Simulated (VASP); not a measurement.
Wanted: the native input for a VASP 6.6.1 run.

| Property | Result |
| --- | --- |
| Task | single point |
| Functional | PBEsol |
| Dispersion | D3(BJ) |
| Potentials or basis | VASP PAW PBE potentials, release 64 (Te, Mo_sv) |
| Cutoff | 400 eV |
| k mesh | 12 × 12 × 1 |
| Occupations | gaussian, width 0.03 eV |
| Spin | no spin polarisation |
| Dipole correction | yes |
| Further INCAR settings | ALGO = Normal; EDIFF = 1e-06; NBANDS = 20; NELMDL = -8 |

The structure of Te2Mo lies in POSCAR:

```
Te2Mo
1.0
    3.4439769802      0.0000000000      0.0000000000
   -1.7219884901      2.9825715549      0.0000000000
    0.0000000000      0.0000000000     31.0400000020
Te Mo
2 1
Direct
    0.6666666667      0.3333333333      0.2253271031
    0.6666666667      0.3333333333      0.3423275361
    0.3333333333      0.6666666667      0.2838273196
```

One way to write it, as run:

INCAR

```
ALGO = Normal
DIPOL = 0.5 0.5 0.284
EDIFF = 1E-6
ENCUT = 400
GGA = PS
GGA_COMPAT = F
IDIPOL = 3
ISIF = 2
ISMEAR = 0
IVDW = 12
LASPH = T
LCHARG = F
LDIPOL = T
LREAL = F
LWAVE = F
NBANDS = 20
NELM = 120
NELMDL = -8
PREC = Accurate
SIGMA = 0.03
```

KPOINTS

```
k-points
0
Gamma
  12 12 1
```

Potentials or basis: VASP PAW PBE potentials, release 64 (Te, Mo_sv).

Run with:

```console
$ cat potpaw_PBE.64/Te/POTCAR potpaw_PBE.64/Mo_sv/POTCAR > POTCAR
$ mpirun -np 1 vasp_std > vasp.out
```

It gave:

* Largest force: 0.032 eV/Å
* Band gap on the k mesh: 1.27 eV (least direct gap 1.32 eV)
* Dispersion energy per atom: -0.360 eV

Caveat: the PAW data sets were made with another functional, which shifts forces and pressure a little; spin-orbit coupling is left out, which moves the levels of the heavy elements.

It took 2.4 min on 1 thread of Intel Xeon 8481C (shared host), peak memory 0.38 GiB.
